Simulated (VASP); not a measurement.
# CdTeH2 in VASP: a series of runs

Runs on CdTeH2. Level: PBE+D3(BJ). Tasks: single point.

Everything below comes from runs of VASP 6.6.1. Logs are shortened: lines on timing, memory, paths and dates and some standing lists are left out, and cuts for length are marked.

### Step 1. The cell of the first run

The cell holds a slab with vacuum, 4 atoms: a = 4.680 Å, b = 4.680 Å, c = 18.530 Å, α = 90.00°, β = 90.00°, γ = 120.00°.

### Step 2. Single point, PBE+D3(BJ)

The input, INCAR:

```
PREC = Accurate ; ENCUT = 400
EDIFF = 1E-6 ; ISMEAR = 0
SIGMA = 0.05 ; LREAL = F
LASPH = T ; NELM = 120
ALGO = Normal ; ISIF = 2
LWAVE = F ; LCHARG = F
LDIPOL = T ; IDIPOL = 3
DIPOL = 0.5 0.5 0.258 ; GGA = PE
IVDW = 12 ; NBANDS = 18
GGA_COMPAT = F ; NELMDL = -8
```

The input, KPOINTS:

```
Automatic mesh
0
Gamma
  6 6 1
```

The input, POSCAR:

```
CdTeH2
1.0
    4.6795477151      0.0000000000      0.0000000000
   -2.3397738575      4.0526071995      0.0000000000
    0.0000000000      0.0000000000     18.5299487853
Cd Te H
1 1 2
Direct
    0.3333333333      0.6666666667      0.2444663414
    0.6666666667      0.3333333333      0.2158667596
   -0.0462665121      0.0462665121      0.2860206926
    0.0462665121     -0.0462665121      0.2860206926
```

Potentials or basis: VASP PAW PBE potentials, release 64 (Cd, Te, H).

Command:

```console
$ cat potpaw_PBE.64/Cd/POTCAR potpaw_PBE.64/Te/POTCAR potpaw_PBE.64/H/POTCAR > POTCAR
$ mpirun -np 1 vasp_std > vasp.out
```

OUTCAR:

```text
PREC = Accurate
   ENCUT = 400
   EDIFF = 1E-6
   ISMEAR = 0
   LREAL = F
   LASPH = T
   NELM = 120
   ISIF = 2
   GGA = PE
   IVDW = 12
   NELMDL = -8
 IVDW          = 12

 ion  position               nearest neighbor table
   1  0.333  0.667  0.244-   2 2.75   2 2.75   2 2.75
   2  0.667  0.333  0.216-   1 2.75   1 2.75   1 2.75
   3  0.954  0.046  0.286-   4 0.75
   4  0.046  0.954  0.286-   3 0.75

  LATTYP: Found a hexagonal cell.
 ALAT       =     4.6795477151
 C/A-ratio  =     3.9597734468

  Lattice vectors:

 A1 = (   4.6795477151,   0.0000000000,   0.0000000000)
 A2 = (  -2.3397738575,   4.0526071995,   0.0000000000)
 A3 = (   0.0000000000,   0.0000000000,  18.5299487853)

Analysis of symmetry for initial positions (statically):
=====================================================================
 Subroutine PRICEL returns:
 Original cell was already a primitive cell.

 Routine SETGRP: Setting up the symmetry group for a
 hexagonal supercell.

 Subroutine GETGRP returns: Found  2 space group operations
 (whereof  2 operations were pure point group operations)
 out of a pool of 24 trial point group operations.

The static configuration has the point symmetry C_1h.

Analysis of symmetry for dynamics (positions and initial velocities):
=====================================================================
 Subroutine PRICEL returns:
 Original cell was already a primitive cell.

 Routine SETGRP: Setting up the symmetry group for a
 hexagonal supercell.

 Subroutine GETGRP returns: Found  2 space group operations
 (whereof  2 operations were pure point group operations)
 out of a pool of 24 trial point group operations.

The dynamic configuration has the point symmetry C_1h.

 Subroutine INISYM returns: Found  2 space group operations
 (whereof  2 operations are pure point group operations),
 and found     1 'primitive' translations

----------------------------------------------------------------------------------------

                                     Primitive cell

  volume of cell :     351.4088

  direct lattice vectors                    reciprocal lattice vectors
     4.679547715  0.000000000  0.000000000     0.213695866  0.123377366  0.000000000
    -2.339773857  4.052607199  0.000000000     0.000000000  0.246754731  0.000000000
     0.000000000  0.000000000 18.529948785     0.000000000  0.000000000  0.053966690

  length of vectors
     4.679547715  4.679547715 18.529948785     0.246754731  0.246754731  0.053966690

  position of ions in fractional coordinates (direct lattice)
     0.333333333  0.666666667  0.244466341
     0.666666667  0.333333333  0.215866760
     0.953733488  0.046266512  0.286020693
     0.046266512  0.953733488  0.286020693

  ion indices of the primitive-cell ions
   primitive index   ion index
                 1           1
                 2           2
                 3           3
                 4           4

----------------------------------------------------------------------------------------

 KPOINTS: Automatic mesh

Automatic generation of k-mesh.
 Grid dimensions read from file:
 generate k-points for:    6    6    1

 Generating k-lattice:

  Cartesian coordinates                     Fractional coordinates (reciprocal lattice)
     0.035615978  0.020562894  0.000000000     0.166666667 -0.000000000  0.000000000
     0.000000000  0.041125789  0.000000000     0.000000000  0.166666667  0.000000000
     0.000000000  0.000000000  0.053966690     0.000000000  0.000000000  1.000000000

  Length of vectors
     0.041125789  0.041125789  0.053966690

  Shift w.r.t. Gamma in fractional coordinates (k-lattice)
     0.000000000  0.000000000  0.000000000

 Subroutine IBZKPT returns following result:
 ===========================================

 Found     13 irreducible k-points:

 Following reciprocal coordinates:
            Coordinates               Weight
  0.000000  0.000000  0.000000      1.000000
  0.166667 -0.000000  0.000000      4.000000
 -0.166667  0.166667  0.000000      2.000000
  0.333333 -0.000000  0.000000      4.000000
 -0.333333  0.333333  0.000000      2.000000
  0.500000  0.000000  0.000000      2.000000
  0.500000  0.500000  0.000000      1.000000
  0.166667  0.166667  0.000000      2.000000
 -0.166667  0.333333  0.000000      4.000000
  0.333333  0.166667  0.000000      4.000000
 -0.166667  0.500000  0.000000      4.000000
  0.500000  0.333333  0.000000      4.000000
  0.333333  0.333333  0.000000      2.000000
   k-points           NKPTS =     13   k-points in BZ     NKDIM =     13   number of bands    NBANDS=     18
   number of dos      NEDOS =    301   number of ions     NIONS =      4
   total plane-waves  NPLWV = 129024
   dimension x,y,z NGX =    32 NGY =   32 NGZ =  126
   dimension x,y,z NGXF=    64 NGYF=   64 NGZF=  252
   ions per type =               1   1   2
   NGX,Y,Z   is equivalent  to a cutoff of  11.37, 11.37, 11.30 a.u.
   NGXF,Y,Z  is equivalent  to a cutoff of  22.74, 22.74, 22.61 a.u.
 SYSTEM =  unknown system
   PREC   = accura    normal or accurate (medium, high low for compatibility)
   ISTART =      0    job   : 0-new  1-cont  2-samecut
   ICHARG =      2    charge: 1-file 2-atom 10-const
   ISPIN  =      1    spin polarized calculation?
   LNONCOLLINEAR =      F non collinear calculations
   LSORBIT =      F    spin-orbit coupling
   LASPH  =      T    aspherical Exc in radial PAW
   ENCUT  =  400.0 eV  29.40 Ry    5.42 a.u.   7.63  7.63 30.22*2*pi/ulx,y,z
   NELM   =    120;   NELMIN=  2; NELMDL= -8     # of ELM steps
   EDIFF  = 0.1E-05   stopping-criterion for ELM
   LREAL  =      F    real-space projection
   EDIFFG = 0.1E-04   stopping-criterion for IOM
   NSW    =      0    number of steps for IOM
   IBRION =     -1    ionic relax: 0-MD 1-quasi-New 2-CG
   NFREE  =      0    steps in history (QN), initial steepest desc. (CG)
   ISIF   =      2    stress and relaxation
   ISYM   =      2    0-nonsym 1-usesym 2-fastsym
   POTIM  = 0.5000    time-step for ionic-motion
   TEBEG  =    0.0;   TEEND  =   0.0 temperature during run
   PSTRESS=    0.0 pullay stress
   NELECT =      20.0000    total number of electrons
   NUPDOWN=      -1.0000    fix difference up-down
   EMIN   =  10.00;   EMAX   =-10.00  energy-range for DOS
   EFERMI =   0.00;   METHOD = LEGACY
   ISMEAR =     0;   SIGMA  =   0.05  broadening in eV -4-tet -1-fermi 0-gaus
   EFERMI_NEDOS =   21; number of points for ismear=-14 and -15
   IALGO  =     38    algorithm
   IMIX   =      4    mixing-type and parameters
     AMIX     =   0.40;   BMIX     =  1.00
     AMIX_MAG =   1.60;   BMIX_MAG =  1.00
  volume/ion in A,a.u.               =      87.85       592.86
  Fermi-wavevector in a.u.,A,eV,Ry     =   0.629720  1.189998  5.395348  0.396547
  Thomas-Fermi vector in A             =   1.692106
   LORBIT       =      0    0 simple, 1 ext, 2 COOP (PROOUT), +10 PAW based schemes
   GGA     = PE    functional components
   LHFCALC =     F    Hartree Fock is set to
   AEXX    =    0.0000 exact exchange contribution
   IVDW    =    12    specifies the selected vdW correction
   LEPSILON=     F    determine dielectric tensor
   LRPA    =     F    only Hartree local field effects (RPA)
 non-spin polarized calculation
 Gauss-broadening in eV      SIGMA  =   0.05
  energy-cutoff  :      400.00
  volume of cell :      351.41
 maximum number of plane-waves:      6399
 NGX is ok and might be reduce to    32
   NGX = 15   NGY = 15   NGZ = 61

 dipolmoment           0.000000      0.000000      0.000003 electrons x Angstroem

 number of electron      20.0000011 magnetization

 dipolmoment           0.000000      0.000000     -0.093937 electrons x Angstroem

 Free energy of the ion-electron system (eV)
  ---------------------------------------------------
  ext. energy  EPLUGINS =         0.00000000
  ---------------------------------------------------
  free energy    TOTEN  =       -10.46796388 eV

  energy without entropy =      -10.46796388  energy(sigma->0) =      -10.46796388

 E-fermi :  -3.6752     XC(G=0):  -2.4307

 val. band max:       -3.8958878887   @ k =   0.0000   0.0000   0.0000
 cond. band min:      -2.1326533350   @ k =   0.0000   0.0000   0.0000
 fundamental gap:      1.7632345537
 Fermi energy:        -3.6751953605

 k-point     1 :       0.0000    0.0000    0.0000
  band No.  band energies     occupation
      1     -14.4415      2.00000
      2     -11.9206      2.00000
      3     -11.8930      2.00000
      4     -11.6207      2.00000
      5     -11.6206      2.00000
      6     -11.4446      2.00000
[... 10 lines left out ...]
     17       2.3637      0.00000
     18       3.3488      0.00000

 k-point     2 :       0.1667   -0.0000    0.0000
  band No.  band energies     occupation
      1     -14.3201      2.00000
      2     -11.9483      2.00000
      3     -11.8773      2.00000
      4     -11.6357      2.00000
      5     -11.6211      2.00000
      6     -11.4275      2.00000
[... 10 lines left out ...]
     17       2.5082      0.00000
     18       3.5329      0.00000

 k-point     3 :      -0.1667    0.1667    0.0000
  band No.  band energies     occupation
      1     -14.3191      2.00000
      2     -11.9734      2.00000
      3     -11.8608      2.00000
      4     -11.6339      2.00000
      5     -11.6215      2.00000
      6     -11.4308      2.00000
[... 10 lines left out ...]
     17       2.4038      0.00000
     18       3.4798      0.00000

 k-point     4 :       0.3333   -0.0000    0.0000
  band No.  band energies     occupation
      1     -14.0697      2.00000
      2     -11.9075      2.00000
      3     -11.8099      2.00000
      4     -11.6590      2.00000
      5     -11.6194      2.00000
      6     -11.4345      2.00000
[... 144 lines left out ...]
      4     -11.6596      2.00000
      5     -11.6240      2.00000
      6     -11.3462      2.00000
[... 10 lines left out ...]
     17       3.6400      0.00000
     18       4.1686      0.00000

 k-point    12 :       0.5000    0.3333    0.0000
  band No.  band energies     occupation
      1     -13.9570      2.00000
      2     -11.8749      2.00000
      3     -11.7375      2.00000
      4     -11.6572      2.00000
      5     -11.6251      2.00000
      6     -11.3544      2.00000
[... 10 lines left out ...]
     17       3.6466      0.00000
     18       4.1696      0.00000

 k-point    13 :       0.3333    0.3333    0.0000
  band No.  band energies     occupation
      1     -13.9070      2.00000
      2     -11.8671      2.00000
      3     -11.7283      2.00000
      4     -11.6577      2.00000
      5     -11.6358      2.00000
      6     -11.1145      2.00000
[... 10 lines left out ...]
     17       3.7060      0.00000
     18       4.3294      0.00000

------------------------ aborting loop because EDIFF is reached ----------------------------------------

 vacuum level on the upper side and lower side of the slab       (xc-potential included)        -0.552         0.297

 Edisp (eV)   -0.43824

 E8    (eV) :    -0.1918

  FORCE on cell =-STRESS in cart. coord.  units (eV):
  Direction    XX          YY          ZZ          XY          YZ          ZX
  --------------------------------------------------------------------------------------
  -------------------------------------------------------------------------------------
  Total       1.97771     1.99091     0.36639     0.01143     0.05585    -0.09674
  in kB       9.01698     9.07715     1.67050     0.05211     0.25466    -0.44108
  external pressure =        6.59 kB  Pullay stress =        0.00 kB

 VOLUME and BASIS-vectors are now :
 -----------------------------------------------------------------------------
  energy-cutoff  :      400.00
  volume of cell :      351.41
      direct lattice vectors                 reciprocal lattice vectors
     4.679547715  0.000000000  0.000000000     0.213695866  0.123377366  0.000000000
    -2.339773857  4.052607199  0.000000000     0.000000000  0.246754731  0.000000000
     0.000000000  0.000000000 18.529948785     0.000000000  0.000000000  0.053966690

 POSITION                                       TOTAL-FORCE (eV/Angst)
 -----------------------------------------------------------------------------------
     -0.00000      2.70174      4.52995         0.073159     -0.042238     -0.335151
      2.33977      1.35087      4.00000         0.030657     -0.017700     -0.279325
      4.35479      0.18750      5.29995        -0.211353      0.122025      0.301641
     -2.01501      3.86511      5.29995         0.107537     -0.062086      0.312835
 -----------------------------------------------------------------------------------
    total drift:                                0.000004     -0.000002     -0.000725

  FREE ENERGIE OF THE ION-ELECTRON SYSTEM (eV)
  ---------------------------------------------------
  free  energy   TOTEN  =       -10.9062058309 eV

  energy  without entropy=      -10.9062058309  energy(sigma->0) =      -10.90620583

 vacuum level on the upper side and lower side of the slab         1.022         1.890
```

Run time: 2.4 min. Hardware: 1 thread of Intel Xeon (Emerald Rapids), shared host; peak memory 0.38 GiB.

Results:

* Free energy: -10.9062 eV
* Largest force: 0.388 eV/Å
* Band gap on the k mesh: 1.76 eV
* Dispersion energy per atom: -0.110 eV

Forces on the atoms (eV/Å):
```
Cd   0.073 -0.042 -0.335
Te   0.031 -0.018 -0.279
H   -0.211  0.122  0.302
H    0.108 -0.062  0.313
```

Caveat: spin-orbit coupling is left out, which moves the levels of the heavy elements.

### Step 3. Single point, PBE+D3(BJ)

The input, INCAR:

```
  PREC = Accurate
  ENCUT = 400
  EDIFF = 1E-6
  ISMEAR = 0
  SIGMA = 0.05
  LREAL = False
  LASPH = True
  NELM = 120
  ALGO = Normal
  ISIF = 2
  LWAVE = False
  LCHARG = False
  LDIPOL = True
  IDIPOL = 3
  DIPOL = 0.5 0.5 0.284
  GGA = PE
  IVDW = 12
  NBANDS = 18
  GGA_COMPAT = False
  NELMDL = -8
```

KPOINTS is that of step 2.

Edit POSCAR of step 2 so:

```diff
@@ -10,3 +10,3 @@
     0.6666666667      0.3333333333      0.2158667596
-   -0.0462665121      0.0462665121      0.2860206926
-    0.0462665121     -0.0462665121      0.2860206926
+   -0.1378742060      0.1378742060      0.3378287149
+    0.1378742060     -0.1378742060      0.3378287149
```

Potentials or basis: VASP PAW PBE potentials, release 64 (Cd, Te, H).

Command:

```console
$ cat potpaw_PBE.64/Cd/POTCAR potpaw_PBE.64/Te/POTCAR potpaw_PBE.64/H/POTCAR > POTCAR
$ mpirun -np 1 vasp_std > vasp.out
```

Run time: 65 s. Hardware: 1 thread of Intel Xeon (Emerald Rapids), shared host; peak memory 0.38 GiB.

The run converged. Its results:

* Free energy: -7.4154 eV
* Largest force: 1.040 eV/Å
* Band gap on the k mesh: 0.47 eV (least direct gap 0.85 eV)
* Dispersion energy per atom: -0.116 eV

Forces in eV/Å, atoms in the order of the input:
```
Cd  -0.256  0.148  0.909
Te   0.295 -0.170  0.087
H    0.715 -0.413 -0.632
H   -0.754  0.436 -0.364
```

Levels at points of the mesh, in eV from the valence-band top:
```csv
k point,band 6,band 7,band 8,band 9,band 10,band 11,band 12,band 13,band 14,band 15
"(0.00, 0.00, 0.00)",-8.01,-3.40,-0.72,-0.65,-0.11,0.82,1.44,4.56,4.78,5.33
"(0.50, 0.00, 0.00)",-7.83,-4.50,-2.17,-1.60,-0.69,0.93,2.43,4.45,6.27,6.43
"(0.50, 0.50, 0.00)",-7.84,-4.44,-1.87,-1.71,-0.96,0.49,3.01,4.38,6.30,6.87
```

Caveat: spin-orbit coupling is left out, which moves the levels of the heavy elements.

### Step 4. Single point, PBE+D3(BJ)

The input, INCAR:

```
SYSTEM = CdTeH2
  PREC = Accurate
  ENCUT = 400
  EDIFF = 1E-6
  ISMEAR = 0
  SIGMA = 0.05
  LREAL = .False.
  LASPH = .True.
  NELM = 120
  ALGO = Normal
  ISIF = 2
  LWAVE = .False.
  LCHARG = .True.
  LDIPOL = .True.
  IDIPOL = 3
  DIPOL = 0.5 0.5 0.293
  GGA = PE
  IVDW = 12
  LELF = .True.
  LVHAR = .True.
  LVACPOTAV = .True.
  NBANDS = 18
  GGA_COMPAT = .False.
  NELMDL = -8
```

The input, KPOINTS:

```
Automatic mesh
0
Gamma
  6 6 1
  0 0 0
```

Edit POSCAR of step 3 so:

```diff
@@ -10,3 +10,3 @@
     0.6666666667      0.3333333333      0.2158667596
-   -0.1378742060      0.1378742060      0.3378287149
-    0.1378742060     -0.1378742060      0.3378287149
+   -0.0400976438      0.0400976438      0.3550980557
+    0.0400976438     -0.0400976438      0.3550980557
```

Command:

```console
$ cat potpaw_PBE.64/Cd/POTCAR potpaw_PBE.64/Te/POTCAR potpaw_PBE.64/H/POTCAR > POTCAR
$ mpirun -np 1 vasp_std > vasp.out
```

Wall time 1.7 min (1 thread of Intel Xeon (Emerald Rapids), shared host); peak memory 0.38 GiB.

The run converged. Its results:

* Free energy: -11.1738 eV
* Largest force: 4.895 eV/Å
* Band gap on the k mesh: 1.33 eV
* Dispersion energy per atom: -0.099 eV

Forces on the atoms (eV/Å):
```
Cd   0.013 -0.007 -0.079
Te   0.016 -0.009 -0.053
H   -4.239  2.447  0.063
H    4.210 -2.431  0.069
```

Levels at points of the mesh, in eV from the valence-band top:
```tsv
k point	band 6	band 7	band 8	band 9	band 10	band 11	band 12	band 13	band 14	band 15
(0.00, 0.00, 0.00)	-7.61	-6.09	-1.07	0.00	0.00	1.33	4.51	5.17	5.28	5.29
(0.50, 0.00, 0.00)	-7.35	-6.01	-3.62	-1.10	-0.37	2.44	3.79	5.80	6.75	6.88
(0.50, 0.50, 0.00)	-7.35	-5.99	-3.63	-1.10	-0.39	2.38	3.74	5.59	6.77	7.24
```

Caveat: spin-orbit coupling is left out, which moves the levels of the heavy elements.

### Step 5. Single point, PBE+D3(BJ)

The input, INCAR:

```
SYSTEM = CdTeH2
PREC     = Accurate       ! precision mode
ENCUT    = 400            ! plane-wave cutoff, eV
EDIFF    = 1E-6           ! SCF threshold, eV
ISMEAR   = 0              ! smearing method
SIGMA    = 0.05           ! smearing width, eV
LREAL    = .FALSE.        ! projectors in reciprocal space
LASPH    = .TRUE.         ! aspherical terms in the spheres
NELM     = 120            ! most SCF steps
ALGO     = Normal         ! electronic algorithm
ISIF     = 2              ! what is computed and relaxed
LWAVE    = .FALSE.        ! write WAVECAR
LCHARG   = .FALSE.        ! write CHGCAR
LDIPOL   = .TRUE.       
IDIPOL   = 3            
DIPOL    = 0.5 0.5 0.275
GGA      = PE             ! functional
IVDW     = 12             ! dispersion correction
NBANDS   = 18             ! bands
GGA_COMPAT= .FALSE.      
NELMDL   = -8
```

The input, KPOINTS:

```
Automatic mesh
0
G
  6 6 1
  0 0 0
```

Edit POSCAR of step 4 so:

```diff
@@ -10,3 +10,3 @@
     0.6666666667      0.3333333333      0.2158667596
-   -0.0400976438      0.0400976438      0.3550980557
-    0.0400976438     -0.0400976438      0.3550980557
+   -0.1378742060      0.1378742060      0.3205593741
+    0.1378742060     -0.1378742060      0.3205593741
```

Command:

```console
$ cat potpaw_PBE.64/Cd/POTCAR potpaw_PBE.64/Te/POTCAR potpaw_PBE.64/H/POTCAR > POTCAR
$ mpirun -np 1 vasp_std > vasp.out
```

Run time: 3.1 min. Hardware: 1 thread of Intel Xeon (Emerald Rapids), shared host; peak memory 0.38 GiB.

Results (log left out):

| Quantity | Value |
| --- | --- |
| Free energy | -7.7486 eV |
| Largest force | 0.906 eV/Å |
| Band gap on the k mesh | 0.32 eV (least direct gap 0.58 eV) |
| Dispersion energy per atom | -0.117 eV |

Forces in eV/Å, atoms in the order of the input:
```
Cd  -0.276  0.159  0.848
Te   0.568 -0.328  0.173
H    0.236 -0.136 -0.842
H   -0.529  0.305 -0.178
```

Levels at points of the mesh, in eV from the valence-band top:
| k point | band 6 | band 7 | band 8 | band 9 | band 10 | band 11 | band 12 | band 13 | band 14 | band 15 |
| --- | --- | --- | --- | --- | --- | --- | --- | --- | --- | --- |
| (0.00, 0.00, 0.00) | -8.32 | -4.04 | -1.18 | -1.06 | -0.45 | 0.43 | 1.36 | 4.12 | 4.33 | 5.06 |
| (0.50, 0.00, 0.00) | -8.19 | -5.06 | -2.95 | -2.00 | -0.83 | 0.78 | 2.25 | 4.37 | 5.86 | 5.99 |
| (0.50, 0.50, 0.00) | -8.23 | -5.01 | -2.42 | -2.13 | -1.45 | 0.32 | 3.13 | 4.37 | 5.85 | 6.47 |

Caveat: spin-orbit coupling is left out, which moves the levels of the heavy elements.

### Step 6. Summary

```csv
cell,gap on the mesh (eV),largest force (eV/Å)
"as given, atomic positions A",1.76,0.39
"as given, atomic positions B",0.47,1.04
"as given, atomic positions C",1.33,4.89
"as given, atomic positions D",0.32,0.91
```

Alike in all rows: task single point; level PBE+D3(BJ); potentials or basis VASP PAW PBE potentials, release 64 (Cd, Te, H); no spin polarisation; k mesh 6 × 6 × 1; cutoff (eV) 400; smearing gaussian 0.05 eV.

Caveats: spin-orbit coupling is left out, which moves the levels of the heavy elements.

Absolute energies hang on the potentials; compare differences alone.
